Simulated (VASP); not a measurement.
# Cs2VO2 (I4/mmm) in VASP: single point with r2SCAN

Aim: the single point of Cs2VO2 with r2SCAN.

All numbers are computed with VASP 6.6.1; they aren't measurements. Logs are shortened: lines on timing, memory, paths and dates and some standing lists are left out, and cuts for length are marked.

### Step 1. The cell of the first run

The structure is tetragonal, space group I4/mmm (No. 139). Conventional cell: a = 4.137 Å, b = 4.137 Å, c = 15.433 Å, α = 90.00°, β = 90.00°, γ = 90.00°. Cs (site symmetry 4mm) has 5 O at 3.01 to 3.49 Å and 4 V at 3.83 Å within 4.0 Å. O (site symmetry 4mm) has 1 V at 1.75 Å within 2.3 Å. Within 2.3 Å of V (site symmetry 4/mmm) lie 2 O at 1.75 Å.

### Step 2. Single point, r2SCAN

Contents of POSCAR:

```
Cs2VO2
1.0
    0.0000000000      4.1369957871      0.0000000000
    4.1369957871      0.0000000000      0.0000000000
    2.0684978935      2.0684978935     -7.7166874300
Cs O V
2 2 1
Direct
    0.3395271895      0.3395271895      0.3209456209
    0.6604728105      0.6604728105      0.6790543791
    0.1132343246      0.1132343246      0.7735313509
    0.8867656754      0.8867656754      0.2264686491
    0.0000000000      0.0000000000      0.0000000000
```

Contents of INCAR.step1:

```
PREC = Accurate ; ENCUT = 520
ISMEAR = -1 ; SIGMA = 0.1153
LREAL = F ; LASPH = T
NELM = 100 ; NBANDS = 30
GGA = PE ; ALGO = Normal
EDIFF = 1E-4 ; LWAVE = T
LCHARG = F
```

Contents of INCAR.step2:

```
PREC = Accurate ; ENCUT = 520
EDIFF = 1E-6 ; ISMEAR = -1
SIGMA = 0.1153 ; LREAL = F
LASPH = T ; NELM = 100
ALGO = Normal ; ISIF = 2
LWAVE = F ; LCHARG = F
METAGGA = R2SCAN ; LMIXTAU = T
NBANDS = 30 ; ISTART = 1
```

Contents of KPOINTS:

```
regular mesh
0
Gamma
  7 7 7
```

Potentials or basis: VASP PAW PBE potentials, release 64 (Cs_sv, O, V_sv).

Launch:

```bash
cat potpaw_PBE.64/Cs_sv/POTCAR potpaw_PBE.64/O/POTCAR potpaw_PBE.64/V_sv/POTCAR > POTCAR
cp INCAR.step1 INCAR
mpirun -np 1 vasp_std > vasp.out
cp INCAR.step2 INCAR
mpirun -np 1 vasp_std > vasp.out
```

OUTCAR:

```text
PREC = Accurate
   ENCUT = 520
   EDIFF = 1E-6
   ISMEAR = -1
   LREAL = F
   LASPH = T
   NELM = 100
   ISIF = 2
   METAGGA = R2SCAN
   ISTART = 1

 ion  position               nearest neighbor table
   1  0.340  0.340  0.321-
   2  0.660  0.660  0.679-
   3  0.113  0.113  0.774-   5 1.75
   4  0.887  0.887  0.226-   5 1.75
   5  0.000  0.000  0.000-   3 1.75   4 1.75

  LATTYP: Found a body centered tetragonal cell.
 ALAT       =     4.1369957871
 C/A-ratio  =     3.7305754355

  Lattice vectors:

 A1 = (  -2.0684978935,   2.0684978936,   7.7166874300)
 A2 = (   2.0684978936,  -2.0684978935,   7.7166874300)
 A3 = (   2.0684978935,   2.0684978935,  -7.7166874300)

Analysis of symmetry for initial positions (statically):
=====================================================================
 Subroutine PRICEL returns:
 Original cell was already a primitive cell.

 Routine SETGRP: Setting up the symmetry group for a
 body centered tetragonal supercell.

 Subroutine GETGRP returns: Found 16 space group operations
 (whereof 16 operations were pure point group operations)
 out of a pool of 16 trial point group operations.

The static configuration has the point symmetry D_4h.

Analysis of symmetry for dynamics (positions and initial velocities):
=====================================================================
 Subroutine PRICEL returns:
 Original cell was already a primitive cell.

 Routine SETGRP: Setting up the symmetry group for a
 body centered tetragonal supercell.

 Subroutine GETGRP returns: Found 16 space group operations
 (whereof 16 operations were pure point group operations)
 out of a pool of 16 trial point group operations.

The dynamic configuration has the point symmetry D_4h.

 Subroutine INISYM returns: Found 16 space group operations
 (whereof 16 operations are pure point group operations),
 and found     1 'primitive' translations

----------------------------------------------------------------------------------------

                                     Primitive cell

  volume of cell :     132.0691

  direct lattice vectors                    reciprocal lattice vectors
     0.000000000  4.136995787  0.000000000     0.000000000  0.241721300  0.064794642
     4.136995787  0.000000000  0.000000000     0.241721300  0.000000000  0.064794642
     2.068497894  2.068497894 -7.716687430     0.000000000  0.000000000 -0.129589284

  length of vectors
     4.136995787  4.136995787  8.252553057     0.250254935  0.250254935  0.129589284

  position of ions in fractional coordinates (direct lattice)
     0.339527189  0.339527189  0.320945621
     0.660472810  0.660472810  0.679054379
     0.113234325  0.113234325  0.773531351
     0.886765675  0.886765675  0.226468649
     0.000000000  0.000000000  0.000000000

  ion indices of the primitive-cell ions
   primitive index   ion index
                 1           1
                 2           2
                 3           3
                 4           4
                 5           5

----------------------------------------------------------------------------------------

 KPOINTS: regular mesh

Automatic generation of k-mesh.
 Grid dimensions read from file:
 generate k-points for:    7    7    7

 Generating k-lattice:

  Cartesian coordinates                     Fractional coordinates (reciprocal lattice)
     0.000000000  0.034531614  0.009256377     0.142857143  0.000000000  0.000000000
     0.034531614  0.000000000  0.009256377     0.000000000  0.142857143  0.000000000
     0.000000000  0.000000000 -0.018512755     0.000000000  0.000000000  0.142857143

  Length of vectors
     0.035750705  0.035750705  0.018512755

  Shift w.r.t. Gamma in fractional coordinates (k-lattice)
     0.000000000  0.000000000  0.000000000

 Subroutine IBZKPT returns following result:
 ===========================================

 Found     40 irreducible k-points:

 Following reciprocal coordinates:
            Coordinates               Weight
  0.000000  0.000000  0.000000      1.000000
  0.142857  0.000000 -0.000000      8.000000
  0.285714  0.000000 -0.000000      8.000000
  0.428571  0.000000 -0.000000      8.000000
  0.142857  0.142857 -0.000000      8.000000
  0.285714  0.142857 -0.000000     16.000000
[... 16 lines left out ...]
  0.285714  0.285714  0.142857      8.000000
  0.428571  0.285714  0.142857     16.000000
 [... further k-points ...]
   k-points           NKPTS =     40   k-points in BZ     NKDIM =     40   number of bands    NBANDS=     30
   number of dos      NEDOS =    301   number of ions     NIONS =      5
   total plane-waves  NPLWV =  65536
   dimension x,y,z NGX =    32 NGY =   32 NGZ =   64
   dimension x,y,z NGXF=    64 NGYF=   64 NGZF=  128
   ions per type =               2   2   1
   NGX,Y,Z   is equivalent  to a cutoff of  12.86, 12.86, 12.89 a.u.
   NGXF,Y,Z  is equivalent  to a cutoff of  25.72, 25.72, 25.79 a.u.
 SYSTEM =  unknown system
   PREC   = accura    normal or accurate (medium, high low for compatibility)
   ISTART =      1    job   : 0-new  1-cont  2-samecut
   ICHARG =      0    charge: 1-file 2-atom 10-const
   ISPIN  =      1    spin polarized calculation?
   LNONCOLLINEAR =      F non collinear calculations
   LSORBIT =      F    spin-orbit coupling
   LASPH  =      T    aspherical Exc in radial PAW
   ENCUT  =  520.0 eV  38.22 Ry    6.18 a.u.   7.69  7.69 15.34*2*pi/ulx,y,z
   NELM   =    100;   NELMIN=  2; NELMDL=  0     # of ELM steps
   EDIFF  = 0.1E-05   stopping-criterion for ELM
   LREAL  =      F    real-space projection
   EDIFFG = 0.1E-04   stopping-criterion for IOM
   NSW    =      0    number of steps for IOM
   IBRION =     -1    ionic relax: 0-MD 1-quasi-New 2-CG
   NFREE  =      0    steps in history (QN), initial steepest desc. (CG)
   ISIF   =      2    stress and relaxation
   ISYM   =      2    0-nonsym 1-usesym 2-fastsym
   POTIM  = 0.5000    time-step for ionic-motion
   TEBEG  =    0.0;   TEEND  =   0.0 temperature during run
   PSTRESS=    0.0 pullay stress
   NELECT =      43.0000    total number of electrons
   NUPDOWN=      -1.0000    fix difference up-down
   EMIN   =  10.00;   EMAX   =-10.00  energy-range for DOS
   EFERMI =   0.00;   METHOD = LEGACY
   ISMEAR =    -1;   SIGMA  =   0.12  broadening in eV -4-tet -1-fermi 0-gaus
   EFERMI_NEDOS =   21; number of points for ismear=-14 and -15
   IALGO  =     38    algorithm
   IMIX   =      4    mixing-type and parameters
     AMIX     =   0.40;   BMIX     =  1.00
     AMIX_MAG =   1.60;   BMIX_MAG =  1.00
  volume/ion in A,a.u.               =      26.41       178.25
  Fermi-wavevector in a.u.,A,eV,Ry     =   1.126239  2.128283 17.257829  1.268415
  Thomas-Fermi vector in A             =   2.262920
   LORBIT       =      0    0 simple, 1 ext, 2 COOP (PROOUT), +10 PAW based schemes
   METAGGA = R2SCAN    functional components
   LHFCALC =     F    Hartree Fock is set to
   AEXX    =    0.0000 exact exchange contribution
   IVDW    =     0    specifies the selected vdW correction
   LEPSILON=     F    determine dielectric tensor
   LRPA    =     F    only Hartree local field effects (RPA)
 non-spin polarized calculation
  energy-cutoff  :      520.00
  volume of cell :      132.07
 maximum number of plane-waves:      3585
   NGX = 15   NGY = 15   NGZ = 31

 number of electron      42.9999992 magnetization

 Free energy of the ion-electron system (eV)
  ---------------------------------------------------
  ext. energy  EPLUGINS =         0.00000000
  ---------------------------------------------------
  free energy    TOTEN  =       -82.89196512 eV

  energy without entropy =      -82.78477984  energy(sigma->0) =      -82.83837248

 E-fermi :   3.0087     XC(G=0):  -9.2120

 val. band max:        2.7432169848   @ k =  -0.4286   0.2857  -0.0000
 cond. band min:       3.0731006879   @ k =  -0.4286   0.4286   0.0000
 fundamental gap:      0.3298837030
 Fermi energy:         3.0087066559

 k-point     1 :       0.0000    0.0000    0.0000
  band No.  band energies     occupation
      1     -64.4483      2.00000
      2     -37.5444      2.00000
      3     -37.0625      2.00000
      4     -37.0624      2.00000
      5     -20.3199      2.00000
      6     -20.0926      2.00000
[... 22 lines left out ...]
     29       7.4733      0.00000
     30       8.4648      0.00000

 k-point     2 :       0.1429    0.0000   -0.0000
  band No.  band energies     occupation
      1     -64.4483      2.00000
      2     -37.5443      2.00000
      3     -37.0631      2.00000
      4     -37.0624      2.00000
      5     -20.2880      2.00000
      6     -20.0828      2.00000
[... 22 lines left out ...]
     29       7.6600      0.00000
     30       8.0099      0.00000

 k-point     3 :       0.2857    0.0000   -0.0000
  band No.  band energies     occupation
      1     -64.4482      2.00000
      2     -37.5442      2.00000
      3     -37.0646      2.00000
      4     -37.0623      2.00000
      5     -20.2088      2.00000
      6     -20.0663      2.00000
[... 22 lines left out ...]
     29       7.7626      0.00000
     30       8.1337      0.00000

 k-point     4 :       0.4286    0.0000   -0.0000
  band No.  band energies     occupation
      1     -64.4482      2.00000
      2     -37.5441      2.00000
      3     -37.0658      2.00000
      4     -37.0623      2.00000
      5     -20.1235      2.00000
      6     -20.0724      2.00000
[... 22 lines left out ...]
     29       8.1396      0.00000
     30       8.5896      0.00000

 k-point     5 :       0.1429    0.1429   -0.0000
  band No.  band energies     occupation
      1     -64.4482      2.00000
      2     -37.5443      2.00000
      3     -37.0631      2.00000
      4     -37.0631      2.00000
      5     -20.2574      2.00000
      6     -20.0741      2.00000
[... 22 lines left out ...]
     29       7.8244      0.00000
     30       7.8394      0.00000
[... 526 lines left out ...]
     29       7.9346      0.00000
     30       8.1597      0.00000

 k-point    22 :      -0.1429    0.0000    0.1429
  band No.  band energies     occupation
      1     -64.4483      2.00000
      2     -37.5443      2.00000
      3     -37.0631      2.00000
      4     -37.0624      2.00000
      5     -20.2838      2.00000
      6     -20.0869      2.00000
[... 22 lines left out ...]
     29       7.4357      0.00000
     30       7.9281      0.00000

 k-point    23 :       0.2857    0.2857    0.1429
  band No.  band energies     occupation
      1     -64.4481      2.00000
      2     -37.5440      2.00000
      3     -37.0645      2.00000
      4     -37.0645      2.00000
      5     -20.1282      2.00000
      6     -20.0371      2.00000
[... 22 lines left out ...]
     29       7.1693      0.00000
     30       7.9861      0.00000

 k-point    24 :       0.4286    0.2857    0.1429
  band No.  band energies     occupation
      1     -64.4481      2.00000
      2     -37.5439      2.00000
      3     -37.0657      2.00000
      4     -37.0644      2.00000
      5     -20.0678      2.00000
      6     -20.0350      2.00000
[... 22 lines left out ...]
     29       7.5237      0.00000
     30       8.0124      0.00000

 [... further k-points ...]
[... 5 lines left out ...]
  --------------------------------------------------------------------------------------
  -------------------------------------------------------------------------------------
  Total        0.1027206      0.1027206      0.6379405      0.0000000      0.0000000      0.0000000
  in kB        1.2461403      1.2461403      7.7390867      0.0000000      0.0000000      0.0000000
  external PRESSURE =       3.4104558 kB  Pullay stress =       0.0000000 kB

 VOLUME and BASIS-vectors are now :
 -----------------------------------------------------------------------------
  energy-cutoff  :      520.00
  volume of cell :      132.07
      direct lattice vectors                 reciprocal lattice vectors
     0.000000000  4.136995787  0.000000000     0.000000000  0.241721300  0.064794642
     4.136995787  0.000000000  0.000000000     0.241721300  0.000000000  0.064794642
     2.068497894  2.068497894 -7.716687430     0.000000000  0.000000000 -0.129589284

 POSITION                                       TOTAL-FORCE (eV/Angst)
 -----------------------------------------------------------------------------------
      2.06850      2.06850     -2.47664        -0.000000     -0.000000     -0.018347
      4.13700      4.13700     -5.24005         0.000000      0.000000      0.018347
      2.06850      2.06850     -5.96910         0.000000      0.000000      0.180592
      4.13700      4.13700     -1.74759        -0.000000     -0.000000     -0.180592
      0.00000      0.00000      0.00000        -0.000000     -0.000000      0.000000
 -----------------------------------------------------------------------------------
    total drift:                                0.000000      0.000000     -0.000000

  FREE ENERGIE OF THE ION-ELECTRON SYSTEM (eV)
  ---------------------------------------------------
  free  energy   TOTEN  =       -82.8919651244 eV

  energy  without entropy=      -82.7847798429  energy(sigma->0) =      -82.83837248
```

Wall time 9.5 min (1 thread of AMD EPYC 9R45 (Zen 5), shared host); peak memory 0.33 GiB.

What came out:

```
Free energy   : -82.8920 eV
Pressure      : 0.3 GPa
Largest force : 0.181 eV/Å
```

Forces on the atoms (eV/Å):
```
Cs   0.000  0.000 -0.018
Cs   0.000  0.000  0.018
O    0.000  0.000  0.181
O    0.000  0.000 -0.181
V    0.000  0.000  0.000
```

Caveat: the PAW data sets were made with another functional, which shifts forces and pressure a little; spin-orbit coupling is left out, which moves the levels of the heavy elements; an odd number of electrons without spin polarisation forces a metal; a magnetic or distorted state may lie lower; the run has no spin polarisation. With open d or f shells a metallic result of r2SCAN can be an artefact of self-interaction; +U or a hybrid may open a gap.
